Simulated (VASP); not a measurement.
# H2Pb (Fd-3m) in VASP: single point with PBE

Aim: the single point of H2Pb with PBE.

Program: VASP 6.6.1. These are calculated values, not measurements. Logs are shortened: lines on timing, memory, paths and dates and some standing lists are left out, and cuts for length are marked.

### Step 1. The cell of the first run

Symmetry: Fd-3m, No. 227, cubic system. Conventional cell: a = 6.879 Å, b = 6.879 Å, c = 6.879 Å, α = 90.00°, β = 90.00°, γ = 90.00°. Within 3.8 Å of Pb (site symmetry -43m) lie 12 H at 2.85 Å and 4 Pb at 2.98 Å. H (site symmetry -3m) has 6 H at 2.43 Å and 6 Pb at 2.85 Å within 3.2 Å.

### Step 2. Single point, PBE

The input, POSCAR:

```
H2Pb
1.0
    0.0000000000      3.4393900000      3.4393900000
    3.4393900000      0.0000000000      3.4393900000
    3.4393900000      3.4393900000      0.0000000000
Pb H
2 4
Direct
    0.0000000000      0.0000000000      0.0000000000
    0.2500000000      0.2500000000      0.2500000000
    0.6250000000      0.6250000000      0.6250000000
    0.1250000000      0.6250000000      0.6250000000
    0.6250000000      0.6250000000      0.1250000000
    0.6250000000      0.1250000000      0.6250000000
```

The input, INCAR.step1:

```
ALGO = Normal
EDIFF = 1E-6
ENCUT = 400
GGA = PE
GGA_COMPAT = False
ISIF = 2
ISMEAR = -1
LASPH = True
LCHARG = True
LORBIT = 11
LREAL = False
LWAVE = False
NBANDS = 25
NEDOS = 2001
NELM = 120
PREC = Accurate
SIGMA = 0.0133
```

The input, KPOINTS.step1:

```
k-points
0
Gamma
  9 9 9
```

The input, INCAR.step2:

```
ALGO = Normal
EDIFF = 1E-6
ENCUT = 400
GGA = PE
GGA_COMPAT = False
ICHARG = 11
ISIF = 2
ISMEAR = -5
LASPH = True
LCHARG = False
LORBIT = 11
LREAL = False
LWAVE = False
NBANDS = 25
NEDOS = 1001
NELM = 120
PREC = Accurate
SIGMA = 0.0133
```

The input, KPOINTS.step2:

```
k-points
0
Gamma
  14 14 14
```

Potentials or basis: VASP PAW PBE potentials, release 64 (Pb_d, H).

Launch:

```sh
cat potpaw_PBE.64/Pb_d/POTCAR potpaw_PBE.64/H/POTCAR > POTCAR
cp INCAR.step1 INCAR
cp KPOINTS.step1 KPOINTS
mpirun -np 1 vasp_std > vasp.out
cp INCAR.step2 INCAR
cp KPOINTS.step2 KPOINTS
mpirun -np 1 vasp_std > vasp.out
```

OUTCAR:

```text
EDIFF = 1E-6
   ENCUT = 400
   GGA = PE
   ICHARG = 11
   ISIF = 2
   ISMEAR = -5
   LASPH = True
   LORBIT = 11
   LREAL = False
   NELM = 120
   PREC = Accurate

 ion  position               nearest neighbor table
   1  0.000  0.000  0.000-   2 2.98   2 2.98   2 2.98   2 2.98
   2  0.250  0.250  0.250-   1 2.98   1 2.98   1 2.98   1 2.98
   3  0.625  0.625  0.625-
   4  0.125  0.625  0.625-
   5  0.625  0.625  0.125-
   6  0.625  0.125  0.625-

  LATTYP: Found a face centered cubic cell.
 ALAT       =     6.8787800000

  Lattice vectors:

 A1 = (   0.0000000000,   3.4393900000,   3.4393900000)
 A2 = (   3.4393900000,   0.0000000000,   3.4393900000)
 A3 = (   3.4393900000,   3.4393900000,   0.0000000000)

Analysis of symmetry for initial positions (statically):
=====================================================================
 Subroutine PRICEL returns:
 Original cell was already a primitive cell.

 Routine SETGRP: Setting up the symmetry group for a
 face centered cubic supercell.

 Subroutine GETGRP returns: Found 48 space group operations
 (whereof 24 operations were pure point group operations)
 out of a pool of 48 trial point group operations.

The static configuration has the point symmetry T_d .
 The point group associated with its full space group is O_h .

Analysis of symmetry for dynamics (positions and initial velocities):
=====================================================================
 Subroutine PRICEL returns:
 Original cell was already a primitive cell.

 Routine SETGRP: Setting up the symmetry group for a
 face centered cubic supercell.

 Subroutine GETGRP returns: Found 48 space group operations
 (whereof 24 operations were pure point group operations)
 out of a pool of 48 trial point group operations.

The dynamic configuration has the point symmetry T_d .
 The point group associated with its full space group is O_h .

 Subroutine INISYM returns: Found 48 space group operations
 (whereof 24 operations are pure point group operations),
 and found     1 'primitive' translations

----------------------------------------------------------------------------------------

                                     Primitive cell

  volume of cell :      81.3719

  direct lattice vectors                    reciprocal lattice vectors
     0.000000000  3.439390000  3.439390000    -0.145374616  0.145374616  0.145374616
     3.439390000  0.000000000  3.439390000     0.145374616 -0.145374616  0.145374616
     3.439390000  3.439390000  0.000000000     0.145374616  0.145374616 -0.145374616

  length of vectors
     4.864031984  4.864031984  4.864031984     0.251796221  0.251796221  0.251796221

  position of ions in fractional coordinates (direct lattice)
     0.000000000  0.000000000  0.000000000
     0.250000000  0.250000000  0.250000000
     0.625000000  0.625000000  0.625000000
     0.125000000  0.625000000  0.625000000
     0.625000000  0.625000000  0.125000000
     0.625000000  0.125000000  0.625000000

  ion indices of the primitive-cell ions
   primitive index   ion index
                 1           1
                 2           2
                 3           3
                 4           4
                 5           5
                 6           6

----------------------------------------------------------------------------------------

 KPOINTS: k-points

Automatic generation of k-mesh.
 Grid dimensions read from file:
 generate k-points for:   14   14   14

 Generating k-lattice:

  Cartesian coordinates                     Fractional coordinates (reciprocal lattice)
    -0.010383901  0.010383901  0.010383901     0.071428571  0.000000000  0.000000000
     0.010383901 -0.010383901  0.010383901     0.000000000  0.071428571  0.000000000
     0.010383901  0.010383901 -0.010383901     0.000000000  0.000000000  0.071428571

  Length of vectors
     0.017985444  0.017985444  0.017985444

  Shift w.r.t. Gamma in fractional coordinates (k-lattice)
     0.000000000  0.000000000  0.000000000

 TETIRR: Found    389 inequivalent tetrahedra from    16464

 Subroutine IBZKPT returns following result:
 ===========================================

 Found    104 irreducible k-points:

 Following reciprocal coordinates:
            Coordinates               Weight
  0.000000  0.000000  0.000000      1.000000
  0.071429  0.000000  0.000000      8.000000
  0.142857  0.000000  0.000000      8.000000
  0.214286  0.000000  0.000000      8.000000
  0.285714  0.000000  0.000000      8.000000
  0.357143  0.000000  0.000000      8.000000
[... 16 lines left out ...]
  0.214286  0.142857  0.000000     24.000000
  0.285714  0.142857  0.000000     24.000000
 [... further k-points ...]
   k-points           NKPTS =    104   k-points in BZ     NKDIM =    104   number of bands    NBANDS=     25
   number of dos      NEDOS =   1001   number of ions     NIONS =      6
   total plane-waves  NPLWV =  32768
   dimension x,y,z NGX =    32 NGY =   32 NGZ =   32
   dimension x,y,z NGXF=    64 NGYF=   64 NGZF=   64
   ions per type =               2   4
   NGX,Y,Z   is equivalent  to a cutoff of  10.94, 10.94, 10.94 a.u.
   NGXF,Y,Z  is equivalent  to a cutoff of  21.87, 21.87, 21.87 a.u.
 SYSTEM =  unknown system
   PREC   = accura    normal or accurate (medium, high low for compatibility)
   ISTART =      0    job   : 0-new  1-cont  2-samecut
   ICHARG =     11    charge: 1-file 2-atom 10-const
   ISPIN  =      1    spin polarized calculation?
   LNONCOLLINEAR =      F non collinear calculations
   LSORBIT =      F    spin-orbit coupling
   LASPH  =      T    aspherical Exc in radial PAW
   ENCUT  =  400.0 eV  29.40 Ry    5.42 a.u.   7.93  7.93  7.93*2*pi/ulx,y,z
   NELM   =    120;   NELMIN=  2; NELMDL=  0     # of ELM steps
   EDIFF  = 0.1E-05   stopping-criterion for ELM
   LREAL  =      F    real-space projection
   EDIFFG = 0.1E-04   stopping-criterion for IOM
   NSW    =      0    number of steps for IOM
   IBRION =     -1    ionic relax: 0-MD 1-quasi-New 2-CG
   NFREE  =      0    steps in history (QN), initial steepest desc. (CG)
   ISIF   =      2    stress and relaxation
   ISYM   =      2    0-nonsym 1-usesym 2-fastsym
   POTIM  = 0.5000    time-step for ionic-motion
   TEBEG  =    0.0;   TEEND  =   0.0 temperature during run
   PSTRESS=    0.0 pullay stress
   NELECT =      32.0000    total number of electrons
   NUPDOWN=      -1.0000    fix difference up-down
   EMIN   =  10.00;   EMAX   =-10.00  energy-range for DOS
   EFERMI =   0.00;   METHOD = LEGACY
   ISMEAR =    -5;   SIGMA  =   0.01  broadening in eV -4-tet -1-fermi 0-gaus
   EFERMI_NEDOS =   21; number of points for ismear=-14 and -15
   IALGO  =     38    algorithm
   IMIX   =      4    mixing-type and parameters
     AMIX     =   0.40;   BMIX     =  1.00
     AMIX_MAG =   1.60;   BMIX_MAG =  1.00
  volume/ion in A,a.u.               =      13.56        91.52
  Fermi-wavevector in a.u.,A,eV,Ry     =   1.199407  2.266551 19.573044  1.438578
  Thomas-Fermi vector in A             =   2.335271
   LORBIT       =     11    0 simple, 1 ext, 2 COOP (PROOUT), +10 PAW based schemes
   GGA     = PE    functional components
   LHFCALC =     F    Hartree Fock is set to
   AEXX    =    0.0000 exact exchange contribution
   IVDW    =     0    specifies the selected vdW correction
   LEPSILON=     F    determine dielectric tensor
   LRPA    =     F    only Hartree local field effects (RPA)
 non-spin polarized calculation
 Fermi weights with tetrahedron method with Bloechl corrections
  energy-cutoff  :      400.00
  volume of cell :       81.37
 maximum number of plane-waves:      1492

 number of electron      31.9999993 magnetization

 Free energy of the ion-electron system (eV)
  ---------------------------------------------------
  ext. energy  EPLUGINS =         0.00000000
  ---------------------------------------------------
  free energy    TOTEN  =       -14.31915244 eV

  energy without entropy =      -14.31915244  energy(sigma->0) =      -14.31915244

 E-fermi :   4.5640     XC(G=0):  -9.8593

 val. band max:        4.5785544680   @ k =  -0.3571   0.3571   0.0714
 cond. band min:       4.5058634632   @ k =   0.3571   0.0000   0.0000
 fundamental gap:     -0.0726910048
 Fermi energy:         4.5639847291

 k-point     1 :       0.0000    0.0000    0.0000
  band No.  band energies     occupation
      1     -12.6850      2.00000
      2     -12.6850      2.00000
      3     -12.6850      2.00000
      4     -12.5884      2.00000
      5     -12.5884      2.00000
      6     -12.1714      2.00000
[... 17 lines left out ...]
     24      12.0932      0.00000
     25      12.0932      0.00000

 k-point     2 :       0.0714    0.0000    0.0000
  band No.  band energies     occupation
      1     -12.6903      2.00000
      2     -12.6903      2.00000
      3     -12.6835      2.00000
      4     -12.5808      2.00000
      5     -12.5808      2.00000
      6     -12.1804      2.00000
[... 17 lines left out ...]
     24      12.2587      0.00000
     25      12.2587      0.00000

 k-point     3 :       0.1429    0.0000    0.0000
  band No.  band energies     occupation
      1     -12.7017      2.00000
      2     -12.7017      2.00000
      3     -12.6793      2.00000
      4     -12.5632      2.00000
      5     -12.5632      2.00000
      6     -12.1969      2.00000
[... 552 lines left out ...]
 k-point    23 :       0.2143    0.1429    0.0000
  band No.  band energies     occupation
      1     -12.7144      2.00000
      2     -12.7061      2.00000
      3     -12.6882      2.00000
      4     -12.5509      2.00000
      5     -12.5141      2.00000
      6     -12.2845      2.00000
[... 17 lines left out ...]
     24      12.7002      0.00000
     25      14.5982      0.00000

 k-point    24 :       0.2857    0.1429    0.0000
  band No.  band energies     occupation
      1     -12.7303      2.00000
      2     -12.7151      2.00000
      3     -12.6736      2.00000
      4     -12.5332      2.00000
      5     -12.4931      2.00000
      6     -12.3062      2.00000
[... 17 lines left out ...]
     24      13.2044      0.00000
     25      15.4447      0.00000

 [... further k-points ...]

------------------------ aborting loop because EDIFF is reached ----------------------------------------

  FORCE on cell =-STRESS in cart. coord.  units (eV):
  Direction    XX          YY          ZZ          XY          YZ          ZX
  --------------------------------------------------------------------------------------
  -------------------------------------------------------------------------------------
  Total        0.5262015      0.5262015      0.5262015      0.0000000      0.0000000      0.0000000
  in kB       10.3606842     10.3606842     10.3606842      0.0000000      0.0000000      0.0000000
  external PRESSURE =      10.3606842 kB  Pullay stress =       0.0000000 kB

 VOLUME and BASIS-vectors are now :
 -----------------------------------------------------------------------------
  energy-cutoff  :      400.00
  volume of cell :       81.37
      direct lattice vectors                 reciprocal lattice vectors
     0.000000000  3.439390000  3.439390000    -0.145374616  0.145374616  0.145374616
     3.439390000  0.000000000  3.439390000     0.145374616 -0.145374616  0.145374616
     3.439390000  3.439390000  0.000000000     0.145374616  0.145374616 -0.145374616

 POSITION                                       TOTAL-FORCE (eV/Angst)
 -----------------------------------------------------------------------------------
      0.00000      0.00000      0.00000         0.000000      0.000000      0.000000
      1.71969      1.71969      1.71969        -0.000000     -0.000000     -0.000000
      4.29924      4.29924      4.29924        -0.000000     -0.000000     -0.000000
      4.29924      2.57954      2.57954        -0.000000     -0.000000     -0.000000
      2.57954      2.57954      4.29924        -0.000000     -0.000000     -0.000000
      2.57954      4.29924      2.57954        -0.000000     -0.000000     -0.000000
 -----------------------------------------------------------------------------------
    total drift:                               -0.000000      0.000000      0.000000

  FREE ENERGIE OF THE ION-ELECTRON SYSTEM (eV)
  ---------------------------------------------------
  free  energy   TOTEN  =       -14.3191524405 eV

  energy  without entropy=      -14.3191524405  energy(sigma->0) =      -14.31915244

 total charge

# of ion       s       p       d       tot
------------------------------------------
    1        1.429   0.668   9.839  11.935
    2        1.429   0.668   9.839  11.935
    3        0.411   0.004   0.000   0.415
    4        0.411   0.004   0.000   0.415
    5        0.411   0.004   0.000   0.415
    6        0.411   0.004   0.000   0.415
--------------------------------------------------
tot          4.502   1.349  19.679  25.530
```

Run time: 2.7 min. Hardware: 1 thread of Intel Xeon 8481C, shared host; peak memory 0.25 GiB.

Results:

```yaml
Valence_electrons_inside_the_program's_atomic_spheres: Pb 11.94; H 0.41
```

Levels at points of the mesh, in eV from the Fermi level:
```
           k point  band 12  band 13  band 14  band 15  band 16  band 17  band 18  band 19  band 20  band 21
(0.00, 0.00, 0.00)    -3.91    -2.16    -0.65    -0.65    -0.65     1.37     1.37     1.37     2.01     2.01
(0.50, 0.00, 0.00)    -7.71    -3.58    -0.86    -0.86    -0.84    -0.44    -0.44     4.24     4.87     4.87
(0.50, 0.50, 0.00)    -8.63    -3.14    -3.14    -3.10    -3.10     2.75     2.75     5.75     5.75     7.18
```

Caveat: spin-orbit coupling is left out, which moves the levels of the heavy elements.
